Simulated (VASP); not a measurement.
# As in VASP: single point with PBE

Aim: the single point of As with PBE.

Program: VASP 6.6.1. These are calculated values, not measurements. Logs are shortened: lines on timing, memory, paths and dates and some standing lists are left out, and cuts for length are marked.

## 1. The cell of the first run

The cell holds a sheet with vacuum, 2 atoms: a = 3.571 Å, b = 3.571 Å, c = 17.398 Å, α = 90.00°, β = 90.00°, γ = 120.00°.

## 2. Single point, PBE

INCAR reads:

```
SYSTEM = As
PREC = Accurate
ENCUT = 400
EDIFF = 1E-6
ISMEAR = 0
SIGMA = 0.03
LREAL = .FALSE.
LASPH = .TRUE.
NELM = 120
ALGO = Normal
ISIF = 2
LWAVE = .FALSE.
LCHARG = .FALSE.
LDIPOL = .TRUE.
IDIPOL = 3
DIPOL = 0.5 0.5 0.500
GGA = PE
NBANDS = 22
GGA_COMPAT = .FALSE.
NELMDL = -8
```

KPOINTS reads:

```
regular mesh
0
G
  12 12 1
  0 0 0
```

POSCAR reads:

```
As
1.0
    3.5708954811      0.0000000000      0.0000000000
   -1.7854477405      3.0924862009      0.0000000000
    0.0000000000      0.0000000000     17.3982477057
As
2
Direct
    0.3333333333      0.6666666667      0.4598164215
    0.6666666667      0.3333333333      0.5401835785
```

Potentials or basis: VASP PAW PBE potentials, release 64 (As_d).

On the command line:

```bash
> cat potpaw_PBE.64/As_d/POTCAR > POTCAR
> mpirun -np 1 vasp_std > vasp.out
```

OUTCAR:

```text
SYSTEM = As
   PREC = Accurate
   ENCUT = 400
   EDIFF = 1E-6
   ISMEAR = 0
   LREAL = .FALSE.
   LASPH = .TRUE.
   NELM = 120
   ISIF = 2
   GGA = PE
   NELMDL = -8

 ion  position               nearest neighbor table
   1  0.333  0.667  0.460-   2 2.49   2 2.49   2 2.49
   2  0.667  0.333  0.540-   1 2.49   1 2.49   1 2.49

  LATTYP: Found a hexagonal cell.
 ALAT       =     3.5708954811
 C/A-ratio  =     4.8722366134

  Lattice vectors:

 A1 = (   3.5708954811,   0.0000000000,   0.0000000000)
 A2 = (  -1.7854477405,   3.0924862009,   0.0000000000)
 A3 = (   0.0000000000,   0.0000000000,  17.3982477057)

Analysis of symmetry for initial positions (statically):
=====================================================================
 Subroutine PRICEL returns:
 Original cell was already a primitive cell.

 Routine SETGRP: Setting up the symmetry group for a
 hexagonal supercell.

 Subroutine GETGRP returns: Found 12 space group operations
 (whereof 12 operations were pure point group operations)
 out of a pool of 24 trial point group operations.

The static configuration has the point symmetry D_3d.

Analysis of symmetry for dynamics (positions and initial velocities):
=====================================================================
 Subroutine PRICEL returns:
 Original cell was already a primitive cell.

 Routine SETGRP: Setting up the symmetry group for a
 hexagonal supercell.

 Subroutine GETGRP returns: Found 12 space group operations
 (whereof 12 operations were pure point group operations)
 out of a pool of 24 trial point group operations.

The dynamic configuration has the point symmetry D_3d.

 Subroutine INISYM returns: Found 12 space group operations
 (whereof 12 operations are pure point group operations),
 and found     1 'primitive' translations

----------------------------------------------------------------------------------------

                                     Primitive cell

  volume of cell :     192.1279

  direct lattice vectors                    reciprocal lattice vectors
     3.570895481  0.000000000  0.000000000     0.280041801  0.161682209  0.000000000
    -1.785447740  3.092486201  0.000000000     0.000000000  0.323364418  0.000000000
     0.000000000  0.000000000 17.398247706     0.000000000  0.000000000  0.057477053

  length of vectors
     3.570895481  3.570895481 17.398247706     0.323364418  0.323364418  0.057477053

  position of ions in fractional coordinates (direct lattice)
     0.333333333  0.666666667  0.459816422
     0.666666667  0.333333333  0.540183578

  ion indices of the primitive-cell ions
   primitive index   ion index
                 1           1
                 2           2

----------------------------------------------------------------------------------------

 KPOINTS: regular mesh

Automatic generation of k-mesh.
 Grid dimensions read from file:
 generate k-points for:   12   12    1

 Generating k-lattice:

  Cartesian coordinates                     Fractional coordinates (reciprocal lattice)
     0.023336817  0.013473517  0.000000000     0.083333333  0.000000000  0.000000000
     0.000000000  0.026947035  0.000000000     0.000000000  0.083333333  0.000000000
     0.000000000  0.000000000  0.057477053     0.000000000  0.000000000  1.000000000

  Length of vectors
     0.026947035  0.026947035  0.057477053

  Shift w.r.t. Gamma in fractional coordinates (k-lattice)
     0.000000000  0.000000000  0.000000000

 Subroutine IBZKPT returns following result:
 ===========================================

 Found     19 irreducible k-points:

 Following reciprocal coordinates:
            Coordinates               Weight
  0.000000  0.000000  0.000000      1.000000
  0.083333  0.000000  0.000000      6.000000
  0.166667  0.000000  0.000000      6.000000
  0.250000  0.000000  0.000000      6.000000
  0.333333  0.000000  0.000000      6.000000
  0.416667  0.000000  0.000000      6.000000
[... 11 lines left out ...]
  0.333333  0.250000  0.000000     12.000000
  0.333333  0.333333  0.000000      2.000000
   k-points           NKPTS =     19   k-points in BZ     NKDIM =     19   number of bands    NBANDS=     22
   number of dos      NEDOS =    301   number of ions     NIONS =      2
   total plane-waves  NPLWV =  69120
   dimension x,y,z NGX =    24 NGY =   24 NGZ =  120
   dimension x,y,z NGXF=    48 NGYF=   48 NGZF=  240
   ions per type =               2
   NGX,Y,Z   is equivalent  to a cutoff of  11.17, 11.17, 11.47 a.u.
   NGXF,Y,Z  is equivalent  to a cutoff of  22.35, 22.35, 22.93 a.u.
 SYSTEM =  As
   PREC   = accura    normal or accurate (medium, high low for compatibility)
   ISTART =      0    job   : 0-new  1-cont  2-samecut
   ICHARG =      2    charge: 1-file 2-atom 10-const
   ISPIN  =      1    spin polarized calculation?
   LNONCOLLINEAR =      F non collinear calculations
   LSORBIT =      F    spin-orbit coupling
   LASPH  =      T    aspherical Exc in radial PAW
   ENCUT  =  400.0 eV  29.40 Ry    5.42 a.u.   5.82  5.82 28.37*2*pi/ulx,y,z
   NELM   =    120;   NELMIN=  2; NELMDL= -8     # of ELM steps
   EDIFF  = 0.1E-05   stopping-criterion for ELM
   LREAL  =      F    real-space projection
   EDIFFG = 0.1E-04   stopping-criterion for IOM
   NSW    =      0    number of steps for IOM
   IBRION =     -1    ionic relax: 0-MD 1-quasi-New 2-CG
   NFREE  =      0    steps in history (QN), initial steepest desc. (CG)
   ISIF   =      2    stress and relaxation
   ISYM   =      2    0-nonsym 1-usesym 2-fastsym
   POTIM  = 0.5000    time-step for ionic-motion
   TEBEG  =    0.0;   TEEND  =   0.0 temperature during run
   PSTRESS=    0.0 pullay stress
   NELECT =      30.0000    total number of electrons
   NUPDOWN=      -1.0000    fix difference up-down
   EMIN   =  10.00;   EMAX   =-10.00  energy-range for DOS
   EFERMI =   0.00;   METHOD = LEGACY
   ISMEAR =     0;   SIGMA  =   0.03  broadening in eV -4-tet -1-fermi 0-gaus
   EFERMI_NEDOS =   21; number of points for ismear=-14 and -15
   IALGO  =     38    algorithm
   IMIX   =      4    mixing-type and parameters
     AMIX     =   0.40;   BMIX     =  1.00
     AMIX_MAG =   1.60;   BMIX_MAG =  1.00
  volume/ion in A,a.u.               =      96.06       648.27
  Fermi-wavevector in a.u.,A,eV,Ry     =   0.881560  1.665906 10.573736  0.777148
  Thomas-Fermi vector in A             =   2.002072
   LORBIT       =      0    0 simple, 1 ext, 2 COOP (PROOUT), +10 PAW based schemes
   GGA     = PE    functional components
   LHFCALC =     F    Hartree Fock is set to
   AEXX    =    0.0000 exact exchange contribution
   IVDW    =     0    specifies the selected vdW correction
   LEPSILON=     F    determine dielectric tensor
   LRPA    =     F    only Hartree local field effects (RPA)
 non-spin polarized calculation
 Gauss-broadening in eV      SIGMA  =   0.03
  energy-cutoff  :      400.00
  volume of cell :      192.13
 maximum number of plane-waves:      3508
 NGX is ok and might be reduce to    24

 number of electron      30.0000036 magnetization

 dipolmoment           0.000000      0.000000     -0.000000 electrons x Angstroem

 Free energy of the ion-electron system (eV)
  ---------------------------------------------------
  ext. energy  EPLUGINS =         0.00000000
  ---------------------------------------------------
  free energy    TOTEN  =        -9.35464358 eV

  energy without entropy =       -9.35464358  energy(sigma->0) =       -9.35464358

 E-fermi :  -3.2559     XC(G=0):  -3.1761

 val. band max:       -3.4492478039   @ k =   0.0000   0.0000   0.0000
 cond. band min:      -1.8994113370   @ k =   0.3333   0.0000   0.0000
 fundamental gap:      1.5498364669
 Fermi energy:        -3.2559263093

 k-point     1 :       0.0000    0.0000    0.0000
  band No.  band energies     occupation
      1     -38.6554      2.00000
      2     -38.6554      2.00000
      3     -38.6152      2.00000
      4     -38.6152      2.00000
      5     -38.5646      2.00000
      6     -38.5397      2.00000
[... 14 lines left out ...]
     21       2.5976      0.00000
     22       3.3853      0.00000

 k-point     2 :       0.0833    0.0000    0.0000
  band No.  band energies     occupation
      1     -38.6552      2.00000
      2     -38.6533      2.00000
      3     -38.6147      2.00000
      4     -38.6136      2.00000
      5     -38.5643      2.00000
      6     -38.5408      2.00000
[... 14 lines left out ...]
     21       2.7024      0.00000
     22       3.4991      0.00000

 k-point     3 :       0.1667    0.0000    0.0000
  band No.  band energies     occupation
      1     -38.6546      2.00000
      2     -38.6476      2.00000
      3     -38.6131      2.00000
      4     -38.6089      2.00000
      5     -38.5637      2.00000
      6     -38.5440      2.00000
[... 14 lines left out ...]
     21       2.9921      0.00000
     22       3.7995      0.00000

 k-point     4 :       0.2500    0.0000    0.0000
  band No.  band energies     occupation
      1     -38.6537      2.00000
      2     -38.6393      2.00000
      3     -38.6099      2.00000
      4     -38.6019      2.00000
      5     -38.5629      2.00000
      6     -38.5491      2.00000
[... 14 lines left out ...]
     21       3.4583      0.00000
     22       4.2028      0.00000

 k-point     5 :       0.3333    0.0000    0.0000
  band No.  band energies     occupation
      1     -38.6527      2.00000
      2     -38.6312      2.00000
      3     -38.6034      2.00000
      4     -38.5934      2.00000
      5     -38.5630      2.00000
      6     -38.5558      2.00000
[... 292 lines left out ...]
 k-point    17 :       0.2500    0.2500    0.0000
  band No.  band energies     occupation
      1     -38.6532      2.00000
      2     -38.6137      2.00000
      3     -38.6013      2.00000
      4     -38.5808      2.00000
      5     -38.5708      2.00000
      6     -38.5606      2.00000
[... 14 lines left out ...]
     21       4.6295      0.00000
     22       5.0619      0.00000

 k-point    18 :       0.3333    0.2500    0.0000
  band No.  band energies     occupation
      1     -38.6531      2.00000
      2     -38.6078      2.00000
      3     -38.5948      2.00000
      4     -38.5809      2.00000
      5     -38.5706      2.00000
      6     -38.5624      2.00000
[... 14 lines left out ...]
     21       5.1022      0.00000
     22       5.6120      0.00000

 k-point    19 :       0.3333    0.3333    0.0000
  band No.  band energies     occupation
      1     -38.6532      2.00000
      2     -38.5983      2.00000
      3     -38.5983      2.00000
      4     -38.5864      2.00000
      5     -38.5633      2.00000
      6     -38.5598      2.00000
[... 14 lines left out ...]
     21       5.5410      0.00000
     22       6.3558      0.00000

------------------------ aborting loop because EDIFF is reached ----------------------------------------

 vacuum level on the upper side and lower side of the slab       (xc-potential included)        -0.136        -0.136

  FORCE on cell =-STRESS in cart. coord.  units (eV):
  Direction    XX          YY          ZZ          XY          YZ          ZX
  --------------------------------------------------------------------------------------
  -------------------------------------------------------------------------------------
  Total        0.3840959      0.3840959     -0.0008397      0.0000000     -0.0000000     -0.0000000
  in kB        3.2030211      3.2030211     -0.0070021      0.0000000     -0.0000000     -0.0000000
  external PRESSURE =       2.1330134 kB  Pullay stress =       0.0000000 kB

 VOLUME and BASIS-vectors are now :
 -----------------------------------------------------------------------------
  energy-cutoff  :      400.00
  volume of cell :      192.13
      direct lattice vectors                 reciprocal lattice vectors
     3.570895481  0.000000000  0.000000000     0.280041801  0.161682209  0.000000000
    -1.785447740  3.092486201  0.000000000     0.000000000  0.323364418  0.000000000
     0.000000000  0.000000000 17.398247706     0.000000000  0.000000000  0.057477053

 POSITION                                       TOTAL-FORCE (eV/Angst)
 -----------------------------------------------------------------------------------
     -0.00000      2.06166      8.00000        -0.000000      0.000000     -0.047370
      1.78545      1.03083      9.39825         0.000000     -0.000000      0.047370
 -----------------------------------------------------------------------------------
    total drift:                                0.000000     -0.000000      0.000000

  FREE ENERGIE OF THE ION-ELECTRON SYSTEM (eV)
  ---------------------------------------------------
  free  energy   TOTEN  =        -9.3546435753 eV

  energy  without entropy=       -9.3546435753  energy(sigma->0) =       -9.35464358

 vacuum level on the upper side and lower side of the slab         1.749         1.749
```

It took 43 s on 1 thread of Intel Xeon Platinum 8488C (Sapphire Rapids), shared host; peak memory 0.25 GiB.

Results:

```yaml
Free_energy: -9.3546 eV
Largest_force: 0.047 eV/Å
Band_gap_on_the_k_mesh: 1.55 eV (least direct gap 2.04 eV)
```

Forces on the atoms (eV/Å):
```
As   0.000  0.000 -0.047
As   0.000  0.000  0.047
```

Levels at points of the mesh, in eV from the valence-band top:
```
           k point  band 13  band 14  band 15  band 16  band 17  band 18
(0.00, 0.00, 0.00)    -0.71     0.00     0.00     2.04     3.52     3.52
(0.50, 0.00, 0.00)    -3.54    -1.94    -1.69     1.94     3.04     4.51
```
